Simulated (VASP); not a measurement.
ScF6:

```
Sc F
1.0
    -2.76000    2.76000    2.76000
     2.76000   -2.76000    2.76000
     2.76000    2.76000   -2.76000
Sc F
1 6
Direct
  0.00000 0.00000 0.00000
  0.35000 0.00000 0.35000
  0.65000 0.00000 0.65000
  0.35000 0.35000 0.00000
  0.65000 0.65000 0.00000
  0.00000 0.65000 0.65000
  0.00000 0.35000 0.35000
```

```yaml
Program: VASP 6.6.1
Task: relaxation of cell and atoms
Functional: PBE
Potentials_or_basis: VASP PAW PBE potentials, release 64 (Sc_sv, F)
Cutoff: 600 eV
k_mesh: 4 × 4 × 4
Occupations: gaussian, width 0.2 eV
Spin: no spin polarisation
```

At the start: pressure 20.2 GPa; volume 12.01 Å³/atom.

Q: Where does the relaxation end?

A: Over 7 steps the energy falls by 201.5 meV/atom and the volume is 16.50 Å³/atom (+37.3 %); space group Im-3m (No. 229, to 0.1 Å) before and after.

The path:
| step | energy change (eV) | largest force (eV/Å) | pressure (GPa) | volume (Å³) |
| --- | --- | --- | --- | --- |
| 1 | 0.0000 | 1.9042 | 20.24 | 84.10 |
| 2 | -1.3260 | 0.2895 | 3.84 | 103.95 |
| 3 | -1.3641 | 0.2803 | 2.96 | 106.72 |
| 4 | -1.4020 | 0.2404 | 1.33 | 112.41 |
| 5 | -1.4039 | 0.2205 | 0.78 | 114.47 |
| 6 | -1.4084 | 0.0663 | -0.84 | 116.09 |
| 7 | -1.4108 | 0.0380 | -0.25 | 115.48 |

Final structure:
```cif
data_structure
_symmetry_space_group_name_H-M 'P 1'
_symmetry_Int_Tables_number 1
_cell_length_a 5.3135
_cell_length_b 5.3135
_cell_length_c 5.3135
_cell_angle_alpha 109.471
_cell_angle_beta 109.471
_cell_angle_gamma 109.471
_cell_volume 115.48
loop_
_atom_site_label
_atom_site_type_symbol
_atom_site_fract_x
_atom_site_fract_y
_atom_site_fract_z
_atom_site_occupancy
Sc1 Sc 0.00000 0.00000 0.00000 1
F1 F 0.32714 0.00000 0.32714 1
F2 F 0.67286 0.00000 0.67286 1
F3 F 0.32714 0.32714 0.00000 1
F4 F 0.67286 0.67286 0.00000 1
F5 F 0.00000 0.67286 0.67286 1
F6 F 0.00000 0.32714 0.32714 1
```

Caveat: the k points lie up to 0.36 Å⁻¹ apart in the final cell, too coarse for converged energies and pressures of a metal; the volume moved by over 15 % at a fixed basis, so the end points are rough; an odd number of electrons without spin polarisation forces a metal; a magnetic or distorted state may lie lower; the relaxation stopped at a loose force limit of 0.08 eV/Å, so its end isn't a converged minimum.

Run time: the PBE cell relaxation behind this (7 atoms in its input) needed 6 min of wall time on one MPI rank of Intel Xeon (Emerald Rapids). Launch command: `mpirun -np 1 vasp_std > vasp.out`. The host was shared with other jobs.
